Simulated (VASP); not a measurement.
# Br (Fm-3m) in VASP: further runs, part 2 of 2

VASP 6.6.1. Earlier steps stand in the parts before.

### Step 3. Electric field gradients, PBE (27.66 Å³/atom)

Contents of INCAR:

```
PREC = Accurate
ENCUT = 520
EDIFF = 1E-8
ISMEAR = -1
SIGMA = 0.03
LREAL = F
LASPH = T
NELM = 60
ALGO = Normal
ISIF = 2
LWAVE = F
LCHARG = F
GGA = PE
LEFG = T
NBANDS = 10
```

Contents of KPOINTS:

```
regular mesh
0
Gamma
  16 16 16
```

Contents of POSCAR:

```
Br
1.0
    0.0000000000      2.4003834514      2.4003834514
    2.4003834514      0.0000000000      2.4003834514
    2.4003834514      2.4003834514      0.0000000000
Br
1
Direct
    0.0000000000      0.0000000000      0.0000000000
```

Potentials or basis: VASP PAW PBE potentials, release 64 (Br).

Launch:

```console
cat potpaw_PBE.64/Br/POTCAR > POTCAR
mpirun -np 1 vasp_std > vasp.out
```

OUTCAR:

```text
PREC = Accurate
   ENCUT = 520
   EDIFF = 1E-8
   ISMEAR = -1
   LREAL = F
   LASPH = T
   NELM = 60
   ISIF = 2
   GGA = PE

 ion  position               nearest neighbor table
   1  0.000  0.000  0.000-

  LATTYP: Found a face centered cubic cell.
 ALAT       =     4.8007669028

  Lattice vectors:

 A1 = (   0.0000000000,   2.4003834514,   2.4003834514)
 A2 = (   2.4003834514,   0.0000000000,   2.4003834514)
 A3 = (   2.4003834514,   2.4003834514,   0.0000000000)

Analysis of symmetry for initial positions (statically):
=====================================================================
 Subroutine PRICEL returns:
 Original cell was already a primitive cell.

 Routine SETGRP: Setting up the symmetry group for a
 face centered cubic supercell.

 Subroutine GETGRP returns: Found 48 space group operations
 (whereof 48 operations were pure point group operations)
 out of a pool of 48 trial point group operations.

The static configuration has the point symmetry O_h .

Analysis of symmetry for dynamics (positions and initial velocities):
=====================================================================
 Subroutine PRICEL returns:
 Original cell was already a primitive cell.

 Routine SETGRP: Setting up the symmetry group for a
 face centered cubic supercell.

 Subroutine GETGRP returns: Found 48 space group operations
 (whereof 48 operations were pure point group operations)
 out of a pool of 48 trial point group operations.

The dynamic configuration has the point symmetry O_h .

 Subroutine INISYM returns: Found 48 space group operations
 (whereof 48 operations are pure point group operations),
[... 148 lines left out ...]

 k-point     1 :       0.0000    0.0000    0.0000
  band No.  band energies     occupation
      1     -13.9456      2.00000
      2       1.8269      0.00000
      3       1.8269      0.00000
      4       1.8269      0.00000
      5       8.7769      0.00000
      6      13.5707      0.00000
      7      13.5707      0.00000
      8      13.5707      0.00000
      9      17.5826      0.00000
     10      17.5837      0.00000
[... 287 lines left out ...]
 k-point    24 :      -0.0625    0.0625    0.0000
  band No.  band energies     occupation
      1     -13.8450      2.00000
      2       1.1941      0.00991
      3       1.6519      0.00000
      4       1.8085      0.00000
      5       9.3996      0.00000
      6      12.9749      0.00000
      7      13.7530      0.00000
      8      13.8989      0.00000
      9      16.6330      0.00000
     10      17.3064      0.00000

 [... further k-points ...]
[... 5 lines left out ...]
  --------------------------------------------------------------------------------------
  -------------------------------------------------------------------------------------
  Total       -0.2106919     -0.2106919     -0.2106919     -0.0000000     -0.0000000      0.0000000
  in kB      -12.2035593    -12.2035593    -12.2035593     -0.0000000     -0.0000000      0.0000000
  external PRESSURE =     -12.2035593 kB  Pullay stress =       0.0000000 kB

 VOLUME and BASIS-vectors are now :
 -----------------------------------------------------------------------------
  energy-cutoff  :      520.00
  volume of cell :       27.66
      direct lattice vectors                 reciprocal lattice vectors
     0.000000000  2.400383451  2.400383451    -0.208300053  0.208300053  0.208300053
     2.400383451  0.000000000  2.400383451     0.208300053 -0.208300053  0.208300053
     2.400383451  2.400383451  0.000000000     0.208300053  0.208300053 -0.208300053

 POSITION                                       TOTAL-FORCE (eV/Angst)
 -----------------------------------------------------------------------------------
      0.00000      0.00000      0.00000         0.000000     -0.000000      0.000000
 -----------------------------------------------------------------------------------
    total drift:                                0.000000      0.000000      0.000000

  FREE ENERGIE OF THE ION-ELECTRON SYSTEM (eV)
  ---------------------------------------------------
  free  energy   TOTEN  =        -0.9750203092 eV

  energy  without entropy=       -0.9688381506  energy(sigma->0) =       -0.97192923

 Electric field gradients (V/A^2)
---------------------------------------------------------------------
 ion       V_xx      V_yy      V_zz      V_xy      V_xz      V_yz
---------------------------------------------------------------------
   1      -0.000     0.000     0.000    -0.000    -0.000    -0.000
---------------------------------------------------------------------

 Electric field gradients after diagonalization (V/A^2)
 (convention: |V_zz| > |V_xx| > |V_yy|)
----------------------------------------------------------------------
 ion       V_xx      V_yy      V_zz     asymmetry (V_yy - V_xx)/ V_zz
----------------------------------------------------------------------
   1       0.000     0.000    -0.001       0.000
----------------------------------------------------------------------

           NMR quadrupolar parameters

 Cq : quadrupolar parameter    Cq=e*Q*V_zz/h
 eta: asymmetry parameters     (V_yy - V_xx)/ V_zz
 Q  : nuclear electric quadrupole moment in mb (millibarn)
----------------------------------------------------------------------
 ion       Cq(MHz)       eta       Q (mb)
----------------------------------------------------------------------
   1      -0.000       0.000       1.000
----------------------------------------------------------------------
```

OSZICAR:

```text
N       E                     dE             d eps       ncg     rms          rms(c)
DAV:   1     0.208170757098E+02    0.20817E+02   -0.28449E+03  2900   0.533E+02
DAV:   2    -0.173814061701E+00   -0.20991E+02   -0.20600E+02  3832   0.975E+01
DAV:   3    -0.973239670348E+00   -0.79943E+00   -0.77532E+00  3508   0.173E+01
DAV:   4    -0.975733067072E+00   -0.24934E-02   -0.24916E-02  3492   0.119E+00
DAV:   5    -0.975739550735E+00   -0.64837E-05   -0.64837E-05  3410   0.601E-02    0.303E+00
DAV:   6    -0.974902335080E+00    0.83722E-03   -0.20162E-03  3314   0.232E-01    0.187E+00
DAV:   7    -0.975058495792E+00   -0.15616E-03   -0.30105E-03  3188   0.298E-01    0.786E-02
DAV:   8    -0.975018792446E+00    0.39703E-04   -0.20498E-04  3258   0.657E-02    0.829E-03
DAV:   9    -0.975019867360E+00   -0.10749E-05   -0.33853E-06  3386   0.138E-02    0.308E-03
DAV:  10    -0.975020221638E+00   -0.35428E-06   -0.50621E-07  3470   0.496E-03    0.154E-03
DAV:  11    -0.975020289892E+00   -0.68254E-07   -0.12799E-07  3440   0.220E-03    0.398E-04
DAV:  12    -0.975020308827E+00   -0.18935E-07   -0.22529E-09  2118   0.340E-04    0.176E-04
DAV:  13    -0.975020309170E+00   -0.34294E-09   -0.62493E-10  1684   0.127E-04
   1 F= -.97502031E+00 E0= -.97192923E+00  d E =-.618216E-02
```

stdout:

```text
POSCAR found type information on POSCAR Br
 POSCAR found :  1 types and       1 ions
 scaLAPACK will be used
 LDA part: xc-table for (Slater+PW92), standard interpolation
 POSCAR, INCAR and KPOINTS ok, starting setup
 FFT: planning ... GRIDC
 FFT: planning ... GRID_SOFT
 FFT: planning ... GRID
 WAVECAR not read
 entering main loop
ion   1
```

Wall time 46 s (1 thread of Intel Xeon Platinum 8375C at 2.90GHz (Ice Lake), shared host); peak memory 0.17 GiB.

What came out:

* Free energy: -0.9750 eV
* Pressure: -1.2 GPa
* Band gap on the k mesh: zero (an odd number of electrons rules out a gap without spin polarisation)
* Largest electric field gradient by atom: under 0.05 V/Å² on every atom

Levels at points of the mesh, in eV from the Fermi level:
```csv
k point,band 2,band 3,band 4,band 5,band 6,band 7
"(0.00, 0.00, 0.00)",0.79,0.79,0.79,7.74,12.54,12.54
"(0.50, 0.00, 0.00)",-4.17,0.21,0.21,8.36,11.93,11.93
"(0.50, 0.50, 0.00)",-3.71,-0.98,-0.98,6.81,8.01,17.99
```

Caveat: an odd number of electrons without spin polarisation forces a metal; a magnetic or distorted state may lie lower.
